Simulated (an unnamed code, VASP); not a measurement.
**Two plane-wave programs on InP**

File POSCAR:

```
InP
1.0
    0.0000000000      2.8649618471      2.9535689145
    2.8649618471      0.0000000000      2.9535689145
    2.8649618471      2.8649618471      0.0000000000
In P
1 1
Direct
    0.0000000000      0.0000000000      0.0000000000
    0.7500000000      0.7500000000      0.7500000000
```

File INCAR.step1:

```
PREC     = Accurate       # precision mode
ENCUT    = 520            # plane-wave cutoff, eV
ISMEAR   = 0              # smearing method
SIGMA    = 0.05           # smearing width, eV
LREAL    = F              # projectors in reciprocal space
LASPH    = T              # aspherical terms in the spheres
NELM     = 60             # most SCF steps
NBANDS   = 16             # bands
GGA      = PE             # functional
ALGO     = Normal         # electronic algorithm
EDIFF    = 1E-4           # SCF threshold, eV
LWAVE    = T              # write WAVECAR
LCHARG   = F              # write CHGCAR
```

File INCAR.step2:

```
PREC     = Accurate       # precision mode
ENCUT    = 520            # plane-wave cutoff, eV
EDIFF    = 1E-6           # SCF threshold, eV
ISMEAR   = 0              # smearing method
SIGMA    = 0.05           # smearing width, eV
LREAL    = F              # projectors in reciprocal space
LASPH    = T              # aspherical terms in the spheres
NELM     = 60             # most SCF steps
ALGO     = Normal         # electronic algorithm
ISIF     = 2              # what is computed and relaxed
LWAVE    = F              # write WAVECAR
LCHARG   = T              # write CHGCAR
METAGGA  = R2SCAN         # meta-GGA
LMIXTAU  = T            
LELF     = T              # ELF
LVHAR    = T            
NBANDS   = 16             # bands
ISTART   = 1
```

The input KPOINTS:

```
Automatic mesh
0
Gamma
  8 8 8
```

Input for the unnamed code:

```yaml
crystal:
  lattice:
    - [0.0, 2.8649618471, 2.9535689145]
    - [2.8649618471, 0.0, 2.9535689145]
    - [2.8649618471, 2.8649618471, 0.0]
  atoms:
    - { symbol: In, position: [0.0, 0.0, 0.0] }
    - { symbol: P, position: [0.75, 0.75, 0.75] }
basis:
  ecutwfc: 500
kpoints:
  mp_grid: { grid: [8, 8, 8] }
hamiltonian:
  xc: r2scan
scf:
  occupations: { method: gaussian, width: 0.05 }
output:
  forces: true
  stress: true
  eigenvalues: true
  write_density: true
  write_potential: true
  elf: true
  volumetric_format: npy
```

Change from the starting cell: strain -0.030 along x and y, +0.000 along z, atoms carried along.

Alike in both runs: task single point; functional r2SCAN; k mesh 8 × 8 × 8; occupations gaussian, width 0.05 eV; no spin polarisation.

```csv
,VASP,unnamed code
version,VASP 6.6.1,unnamed code
potentials or method,"VASP PAW PBE potentials, release 64 (In_d, P)","scalar-relativistic, plane waves, PAW"
plane-wave cutoff (eV),520,500
valence electrons in the cell,18,18
```

The unnamed code gave:

* gap on the k mesh at the Fermi level (eV): 1.32
* least direct gap on the mesh (eV): 1.32
* pressure (GPa): 4.7
* traceless stress, the component that is largest in VASP (GPa): -0.92

What did VASP give for the same quantities?

gap on the k mesh at the Fermi level (eV): 1.33; least direct gap on the mesh (eV): 1.33; pressure (GPa): 4.6; traceless stress, the component that is largest in VASP (GPa): -0.93.

VASP's potentials were made for PBE, not for r2SCAN. The functional is the same, so the differences come from potentials, cutoffs and numerics.

How long it took:

- unnamed code: 12 s of wall time on 2 threads of an Intel Xeon at 2.5 GHz (Skylake/Cascade Lake), started by `dft run input.yaml --threads 2 --pin off --max-ram 5120MiB --backend cpu --events-out ev --progress --plain --runs-dir out`.

Each run was timed once on a host shared with other jobs, which can slow it. A run may also have computed things that aren't shown. The unnamed code was a development build.
